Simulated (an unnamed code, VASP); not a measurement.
# One calculation of LiTa4O, two programs

```xyz
6
Lattice="5.1110 0.0000 0.0000 -2.5555 4.4263 0.0000 0.0000 0.0000 3.8595" Properties=species:S:1:pos:R:3 pbc="T T T"
Li    0.0000    0.0000    0.0000
Ta    2.5555    1.4754    0.0000
Ta    2.5555    0.0403    1.9298
Ta    3.7984    2.1930    1.9298
Ta    1.3126    2.1930    1.9298
O     0.0000    2.9509    0.0000
```

Change from the starting cell: species swapped into the NdGaCo4 type (P-6m2, No. 187).

Alike in both runs: task relaxation of cell and atoms; functional PBE; k mesh 6 × 6 × 4; occupations gaussian, width 0.1 eV; no spin polarisation.

|  | VASP | unnamed code |
| --- | --- | --- |
| version | VASP 6.6.1 | unnamed code |
| potentials or method | VASP PAW PBE potentials, release 64 (Li_sv, Ta_pv, O), cutoff 600 eV | scalar-relativistic, plane waves, PAW |
| valence electrons in the cell | 53 | 61 |

The unnamed code gave:

* gap on the k mesh at the Fermi level, each at its own relaxed structure (eV): none
* relaxed volume (Å³/atom): 19.38
* relaxed length of the cell vector where the two differ most in proportion (Å): 5.507

Question: Which values does VASP return?

Answer: gap on the k mesh at the Fermi level, each at its own relaxed structure (eV): none; relaxed volume (Å³/atom): 19.45; relaxed length of the cell vector where the two differ most in proportion (Å): 5.517.

A gap of «none» marks a metal or a gap that the smearing closes. VASP's potentials hold 53 valence electrons a cell and the unnamed code's 61, so a difference there can come from the potentials and not from the codes.

The k mesh is coarse, so the values compare programs but aren't converged. Spin-orbit coupling is off throughout. Noted on VASP's run: the cutoff is under 1.25 times that of the potentials, so the pressure is a little rough; the volume moved by over 15 %.

Cost of the runs:

|  | VASP | unnamed code |
| --- | --- | --- |
| wall time | not given | 69 s |
| run on | 1 core | 1 thread |
| processor | Intel Xeon 6975P-C (Granite Rapids) | Arm Neoverse V2 |
| launch command | `mpirun -np 1 vasp_std > vasp.out` | `dft run input.yaml --threads 1 --pin off --max-ram 2560MiB --backend cpu --events-out ev --progress --plain --runs-dir out` |

Each time is that of a single run on a shared host, so it is rough. The unnamed code's time covers its whole relaxation, of 10 steps. The unnamed code was a development build.
